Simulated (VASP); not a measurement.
# Al2Au (Fm-3m) in VASP: relaxation of cell and atoms with r2SCAN

Aim: the relaxation of cell and atoms of Al2Au with r2SCAN.

Everything below comes from runs of VASP 6.6.1. Logs are shortened: lines on timing, memory, paths and dates and some standing lists are left out, and cuts for length are marked.

**1. The cell of the first run**

Symmetry: Fm-3m, No. 225, cubic system. The conventional cell has a = 6.060 Å, b = 6.060 Å, c = 6.060 Å, α = 90.00°, β = 90.00°, γ = 90.00°. Al (site symmetry -43m) has 4 Au at 2.62 Å and 6 Al at 3.03 Å within 3.5 Å. Within 3.5 Å of Au (site symmetry m-3m) lie 8 Al at 2.62 Å.

**2. Relaxation of cell and atoms, r2SCAN**

POSCAR reads:

```
Al2Au
1.0
    0.0000000000      3.0301634058      3.0301634058
    3.0301634058      0.0000000000      3.0301634058
    3.0301634058      3.0301634058      0.0000000000
Al Au
2 1
Direct
    0.2500000000      0.2500000000      0.2500000000
    0.7500000000      0.7500000000      0.7500000000
    0.0000000000      0.0000000000      0.0000000000
```

INCAR.step1 reads:

```
ALGO = Normal
EDIFF = 1E-5
EDIFFG = -0.005
ENCUT = 550
GGA = PE
GGA_COMPAT = F
IBRION = 2
ISIF = 3
ISMEAR = -1
LASPH = T
LCHARG = F
LREAL = F
LWAVE = T
NELM = 120
NELMIN = 4
NSW = 100
PREC = Accurate
SIGMA = 0.02
```

INCAR.step2 reads:

```
ALGO = Normal
EDIFF = 1E-7
EDIFFG = -0.005
ENCUT = 550
GGA_COMPAT = F
IBRION = 2
ISIF = 3
ISMEAR = -1
ISTART = 1
LASPH = T
LCHARG = F
LMIXTAU = T
LREAL = F
LWAVE = F
METAGGA = R2SCAN
NELM = 120
NELMIN = 4
NSW = 80
PREC = Accurate
SIGMA = 0.02
```

KPOINTS reads:

```
k-points
0
Gamma
  6 6 6
```

Potentials or basis: VASP PAW PBE potentials, release 64 (Al, Au).

Run with:

```sh
> cat potpaw_PBE.64/Al/POTCAR potpaw_PBE.64/Au/POTCAR > POTCAR
> cp INCAR.step1 INCAR
> mpirun -np 1 vasp_std > vasp.out
> cp INCAR.step2 INCAR
> mpirun -np 1 vasp_std > vasp.out
```

OUTCAR:

```text
EDIFF = 1E-7
   EDIFFG = -0.005
   ENCUT = 550
   IBRION = 2
   ISIF = 3
   ISMEAR = -1
   ISTART = 1
   LASPH = T
   LREAL = F
   METAGGA = R2SCAN
   NELM = 120
   NELMIN = 4
   NSW = 80
   PREC = Accurate

 ion  position               nearest neighbor table
   1  0.250  0.250  0.250-   3 2.62   3 2.62   3 2.62   3 2.62   2 3.03   2 3.03   2 3.03   2 3.03
                             2 3.03   2 3.03
   2  0.750  0.750  0.750-   3 2.62   3 2.62   3 2.62   3 2.62   1 3.03   1 3.03   1 3.03   1 3.03
                             1 3.03   1 3.03
   3  0.000  0.000  0.000-   2 2.62   2 2.62   2 2.62   1 2.62   2 2.62   1 2.62   1 2.62   1 2.62

  LATTYP: Found a face centered cubic cell.
 ALAT       =     6.0603268116

  Lattice vectors:

 A1 = (   0.0000000000,   3.0301634058,   3.0301634058)
 A2 = (   3.0301634058,   0.0000000000,   3.0301634058)
 A3 = (   3.0301634058,   3.0301634058,   0.0000000000)

Analysis of symmetry for initial positions (statically):
=====================================================================
 Subroutine PRICEL returns:
 Original cell was already a primitive cell.

 Routine SETGRP: Setting up the symmetry group for a
 face centered cubic supercell.

 Subroutine GETGRP returns: Found 48 space group operations
 (whereof 48 operations were pure point group operations)
 out of a pool of 48 trial point group operations.

The static configuration has the point symmetry O_h .

Analysis of symmetry for dynamics (positions and initial velocities):
=====================================================================
 Subroutine PRICEL returns:
 Original cell was already a primitive cell.

 Routine SETGRP: Setting up the symmetry group for a
 face centered cubic supercell.

 Subroutine GETGRP returns: Found 48 space group operations
 (whereof 48 operations were pure point group operations)
 out of a pool of 48 trial point group operations.

The dynamic configuration has the point symmetry O_h .

 Subroutine INISYM returns: Found 48 space group operations
 (whereof 48 operations are pure point group operations),
 and found     1 'primitive' translations

----------------------------------------------------------------------------------------

                                     Primitive cell

  volume of cell :      55.6453

  direct lattice vectors                    reciprocal lattice vectors
     0.000000000  3.030163406  3.030163406    -0.165007603  0.165007603  0.165007603
     3.030163406  0.000000000  3.030163406     0.165007603 -0.165007603  0.165007603
     3.030163406  3.030163406  0.000000000     0.165007603  0.165007603 -0.165007603

  length of vectors
     4.285298185  4.285298185  4.285298185     0.285801552  0.285801552  0.285801552

  position of ions in fractional coordinates (direct lattice)
     0.250000000  0.250000000  0.250000000
     0.750000000  0.750000000  0.750000000
     0.000000000  0.000000000  0.000000000

  ion indices of the primitive-cell ions
   primitive index   ion index
                 1           1
                 2           2
                 3           3

----------------------------------------------------------------------------------------

 KPOINTS: k-points

Automatic generation of k-mesh.
 Grid dimensions read from file:
 generate k-points for:    6    6    6

 Generating k-lattice:

  Cartesian coordinates                     Fractional coordinates (reciprocal lattice)
    -0.027501267  0.027501267  0.027501267     0.166666667  0.000000000  0.000000000
     0.027501267 -0.027501267  0.027501267     0.000000000  0.166666667  0.000000000
     0.027501267  0.027501267 -0.027501267     0.000000000  0.000000000  0.166666667

  Length of vectors
     0.047633592  0.047633592  0.047633592

  Shift w.r.t. Gamma in fractional coordinates (k-lattice)
     0.000000000  0.000000000  0.000000000

 Subroutine IBZKPT returns following result:
 ===========================================

 Found     16 irreducible k-points:

 Following reciprocal coordinates:
            Coordinates               Weight
  0.000000  0.000000  0.000000      1.000000
  0.166667  0.000000  0.000000      8.000000
  0.333333  0.000000  0.000000      8.000000
  0.500000  0.000000  0.000000      4.000000
  0.166667  0.166667  0.000000      6.000000
  0.333333  0.166667  0.000000     24.000000
[... 8 lines left out ...]
 -0.333333  0.333333  0.166667     24.000000
 -0.333333  0.500000  0.166667     12.000000
   k-points           NKPTS =     16   k-points in BZ     NKDIM =     16   number of bands    NBANDS=     12
   number of dos      NEDOS =    301   number of ions     NIONS =      3
   total plane-waves  NPLWV =  46656
   dimension x,y,z NGX =    36 NGY =   36 NGZ =   36
   dimension x,y,z NGXF=    72 NGYF=   72 NGZF=   72
   ions per type =               2   1
   NGX,Y,Z   is equivalent  to a cutoff of  13.97, 13.97, 13.97 a.u.
   NGXF,Y,Z  is equivalent  to a cutoff of  27.93, 27.93, 27.93 a.u.
 SYSTEM =  unknown system
   PREC   = accura    normal or accurate (medium, high low for compatibility)
   ISTART =      1    job   : 0-new  1-cont  2-samecut
   ICHARG =      0    charge: 1-file 2-atom 10-const
   ISPIN  =      1    spin polarized calculation?
   LNONCOLLINEAR =      F non collinear calculations
   LSORBIT =      F    spin-orbit coupling
   LASPH  =      T    aspherical Exc in radial PAW
   ENCUT  =  550.0 eV  40.42 Ry    6.36 a.u.   8.19  8.19  8.19*2*pi/ulx,y,z
   NELM   =    120;   NELMIN=  4; NELMDL=  0     # of ELM steps
   EDIFF  = 0.1E-06   stopping-criterion for ELM
   LREAL  =      F    real-space projection
   EDIFFG = -.5E-02   stopping-criterion for IOM
   NSW    =     80    number of steps for IOM
   IBRION =      2    ionic relax: 0-MD 1-quasi-New 2-CG
   NFREE  =      1    steps in history (QN), initial steepest desc. (CG)
   ISIF   =      3    stress and relaxation
   ISYM   =      2    0-nonsym 1-usesym 2-fastsym
   POTIM  = 0.5000    time-step for ionic-motion
   TEBEG  =    0.0;   TEEND  =   0.0 temperature during run
   PSTRESS=    0.0 pullay stress
   NELECT =      17.0000    total number of electrons
   NUPDOWN=      -1.0000    fix difference up-down
   EMIN   =  10.00;   EMAX   =-10.00  energy-range for DOS
   EFERMI =   0.00;   METHOD = LEGACY
   ISMEAR =    -1;   SIGMA  =   0.02  broadening in eV -4-tet -1-fermi 0-gaus
   EFERMI_NEDOS =   21; number of points for ismear=-14 and -15
   IALGO  =     38    algorithm
   IMIX   =      4    mixing-type and parameters
     AMIX     =   0.40;   BMIX     =  1.00
     AMIX_MAG =   1.60;   BMIX_MAG =  1.00
  volume/ion in A,a.u.               =      18.55       125.17
  Fermi-wavevector in a.u.,A,eV,Ry     =   1.102593  2.083598 16.540746  1.215711
  Thomas-Fermi vector in A             =   2.239038
   LORBIT       =      0    0 simple, 1 ext, 2 COOP (PROOUT), +10 PAW based schemes
   METAGGA = R2SCAN    functional components
   LHFCALC =     F    Hartree Fock is set to
   AEXX    =    0.0000 exact exchange contribution
   IVDW    =     0    specifies the selected vdW correction
   LEPSILON=     F    determine dielectric tensor
   LRPA    =     F    only Hartree local field effects (RPA)
 conjugate gradient relaxation of ions
 non-spin polarized calculation
  energy-cutoff  :      550.00
  volume of cell :       55.65
 maximum number of plane-waves:      1660
 NGX is ok and might be reduce to    36

--------------------------------------- Ionic step        1  -------------------------------------------

 number of electron      16.9999999 magnetization

 Free energy of the ion-electron system (eV)
  ---------------------------------------------------
  ext. energy  EPLUGINS =         0.00000000
  ---------------------------------------------------
  free energy    TOTEN  =       -65.52683014 eV

  energy without entropy =      -65.52371100  energy(sigma->0) =      -65.52527057

------------------------ aborting loop because EDIFF is reached ----------------------------------------

  FORCE on cell =-STRESS in cart. coord.  units (eV):
  Direction    XX          YY          ZZ          XY          YZ          ZX
  --------------------------------------------------------------------------------------
  -------------------------------------------------------------------------------------
  Total       -1.0678890     -1.0678890     -1.0678890     -0.0000000     -0.0000000      0.0000000
  in kB      -30.7474121    -30.7474121    -30.7474121     -0.0000000     -0.0000000      0.0000000
  external PRESSURE =     -30.7474121 kB  Pullay stress =       0.0000000 kB
[... 59 lines left out ...]
  energy  without entropy=      -65.5264591196  energy(sigma->0) =      -65.52799260

--------------------------------------- Ionic step        3  -------------------------------------------

 number of electron      17.0000001 magnetization

 Free energy of the ion-electron system (eV)
  ---------------------------------------------------
  ext. energy  EPLUGINS =         0.00000000
  ---------------------------------------------------
  free energy    TOTEN  =       -65.54185808 eV

  energy without entropy =      -65.53878425  energy(sigma->0) =      -65.54032116

 E-fermi :   7.5831     XC(G=0): -11.2623

 val. band max:        7.5797138055   @ k =   0.3333   0.1667   0.0000
 cond. band min:       8.0182192026   @ k =   0.5000   0.0000   0.0000
 fundamental gap:      0.4385053970
 Fermi energy:         7.5830713534

 k-point     1 :       0.0000    0.0000    0.0000
  band No.  band energies     occupation
      1      -3.3978      2.00000
      2       0.7559      2.00000
      3       0.7559      2.00000
      4       0.7559      2.00000
      5       1.7568      2.00000
      6       1.7568      2.00000
      7      10.5640      0.00000
      8      10.7313      0.00000
      9      10.7313      0.00000
     10      10.7313      0.00000
     11      11.8578      0.00000
     12      11.8578      0.00000
[... 253 lines left out ...]
  FREE ENERGIE OF THE ION-ELECTRON SYSTEM (eV)
  ---------------------------------------------------
  free  energy   TOTEN  =       -65.5418580754 eV

  energy  without entropy=      -65.5387842510  energy(sigma->0) =      -65.54032116

 reached required accuracy - stopping structural energy minimisation
```

Run time: 3.6 min. Hardware: 1 thread of Intel Xeon 8481C, shared host; peak memory 0.23 GiB.

What came out:

```
Free energy                           : -65.5419 eV
Relaxed volume                        : 18.04 Å³/atom
Relaxed cell                          : a = 4.246 Å, b = 4.246 Å, c = 4.246 Å, α = 60.00°, β = 60.00°, γ = 60.00°
Space group after relaxing (to 0.1 Å) : Fm-3m (No. 225)
Energy gained by relaxing             : 5.0 meV/atom
Ionic steps                           : 3
Pressure after relaxing               : 0.0 GPa
Band gap on the k mesh                : zero (an odd number of electrons rules out a gap without spin polarisation)
```

The path:
```
step  energy change (eV)  largest force (eV/Å)  pressure (GPa)  volume (Å³)
   1              0.0000                0.0000           -3.07        55.65
   2             -0.0027                0.0000            3.14        52.83
   3             -0.0150                0.0000            0.03        54.13
```

Final structure:
```
Al Au
1.0
     0.00000    3.00242    3.00242
     3.00242    0.00000    3.00242
     3.00242    3.00242    0.00000
Al Au
2 1
Direct
  0.25000 0.25000 0.25000
  0.75000 0.75000 0.75000
  0.00000 0.00000 0.00000
```

Caveat: the PAW data sets were made with another functional, which shifts forces and pressure a little; spin-orbit coupling is left out, which moves the levels of the heavy elements.

The gap in the log of VASP goes by the Fermi energy; the results here count the filled bands.